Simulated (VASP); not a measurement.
A run of VASP 6.6.1 is set up as follows.

INCAR

```
  PREC = Accurate
  ENCUT = 500
  EDIFF = 1E-6
  ISMEAR = -1
  SIGMA = 0.15
  LREAL = False
  LASPH = True
  NELM = 120
  ALGO = Normal
  ISIF = 2
  LWAVE = False
  LCHARG = False
  GGA = CA
  NBANDS = 20
  GGA_COMPAT = False
```

KPOINTS

```
regular mesh
0
Gamma
  12 12 12
```

POSCAR

```
ZrPb
1.0
    0.0000000000      2.8827000000      2.8827000000
    2.8827000000      0.0000000000      2.8827000000
    2.8827000000      2.8827000000      0.0000000000
Zr Pb
1 1
Direct
    0.0000000000      0.0000000000      0.0000000000
    0.5000000000      0.5000000000      0.5000000000
```

Potentials or basis: VASP PAW LDA potentials, release 64 (Zr_sv, Pb_d).

Run with:

```console
$ cat potpaw_LDA.64/Zr_sv/POTCAR potpaw_LDA.64/Pb_d/POTCAR > POTCAR
$ mpirun -np 1 vasp_std > vasp.out
```

Question: Estimate the band gap on the k mesh.

Answer: Zero (bands 13 and 14 overlap by 0.56 eV).

Question: Predict the pressure.

Answer: 3.2 GPa.

Caveat: the cell stands under pressure; spin-orbit coupling is left out, which moves the levels of the heavy elements.

Cost: the LDA single point behind this (2 atoms in its input) took 64 s of wall time on one MPI rank of Intel Xeon 8481C. The host was shared with other jobs.
